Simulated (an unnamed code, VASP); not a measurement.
## Pt in VASP and in the unnamed code

File INCAR:

```
PREC     = Accurate       # precision mode
ENCUT    = 520            # plane-wave cutoff, eV
EDIFF    = 1E-6           # SCF threshold, eV
ISMEAR   = 0              # smearing method
SIGMA    = 0.1            # smearing width, eV
LREAL    = False          # projectors in reciprocal space
LASPH    = True           # aspherical terms in the spheres
NELM     = 100            # most SCF steps
ALGO     = Normal         # electronic algorithm
ISIF     = 2              # what is computed and relaxed
LWAVE    = False          # write WAVECAR
LCHARG   = False          # write CHGCAR
GGA      = PS             # functional
NBANDS   = 17             # bands
```

File KPOINTS:

```
regular mesh
0
Gamma
  18 18 10
```

POSCAR

```
Pt
1.0
    2.7606656158      0.0000000000      0.0000000000
   -1.3803328079      2.3908065546      0.0000000000
    0.0000000000      0.0000000000      4.7921340000
Pt
2
Direct
    0.6666666700      0.3333333300      0.7500000000
    0.3333333300      0.6666666700      0.2500000000
```

Input for the unnamed code:

```yaml
crystal:
  lattice:
    - [2.7606656158, 0.0, 0.0]
    - [-1.3803328079, 2.3908065546, 0.0]
    - [0.0, 0.0, 4.792134]
  atoms:
    - { symbol: Pt, position: [0.66666667, 0.33333333, 0.75] }
    - { symbol: Pt, position: [0.33333333, 0.66666667, 0.25] }
basis:
  ecutwfc: 420
kpoints:
  mp_grid: { grid: [18, 18, 10] }
hamiltonian:
  xc: pbesol
scf:
  occupations: { method: gaussian, width: 0.1 }
output:
  forces: true
  stress: true
  eigenvalues: true
  populations: true
```

Alike in both runs: task single point; functional PBEsol; k mesh 18 × 18 × 10; occupations gaussian, width 0.1 eV; no spin polarisation.

```csv
,VASP,unnamed code
version,VASP 6.6.1,unnamed code
potentials or method,"VASP PAW PBE potentials, release 64 (Pt)","scalar-relativistic, plane waves, PAW"
plane-wave cutoff (eV),520,420
valence electrons in the cell,20,36
```

|  | VASP | unnamed code | unnamed code less VASP |
| --- | --- | --- | --- |
| gap on the k mesh at the Fermi level (eV) | none | none | - |
| pressure (GPa) | -11.3 | -10.9 | +0.38 |
| traceless stress, the component that is largest in VASP (GPa) | 0.19 | 0.31 | +0.124 |

VASP's potentials were made for PBE, not for PBEsol. A gap of «none» marks a metal or a gap that the smearing closes. With one functional, cell and mesh, what is left measures potentials, basis and numerics. VASP's potentials hold 20 valence electrons a cell and the unnamed code's 36, so a difference there can come from the potentials and not from the codes.

Spin-orbit coupling is off throughout.

Cost of the runs:

|  | VASP | unnamed code |
| --- | --- | --- |
| wall time | not given | 5.9 s |
| run on | 1 core | 1 thread |
| processor | Intel Xeon 6975P-C (Granite Rapids) | Intel Xeon Platinum 8488C (Sapphire Rapids) |
| launch command | `mpirun -np 1 vasp_std > vasp.out` | `dft run input.yaml --threads 1 --pin off --max-ram 2560MiB --backend cpu --events-out ev --progress --plain --runs-dir out` |

Each time is that of a single run on a host shared with other jobs, which can slow it. A time includes anything else that the run computed. The unnamed code was a development build. These times show the scale of the cost.
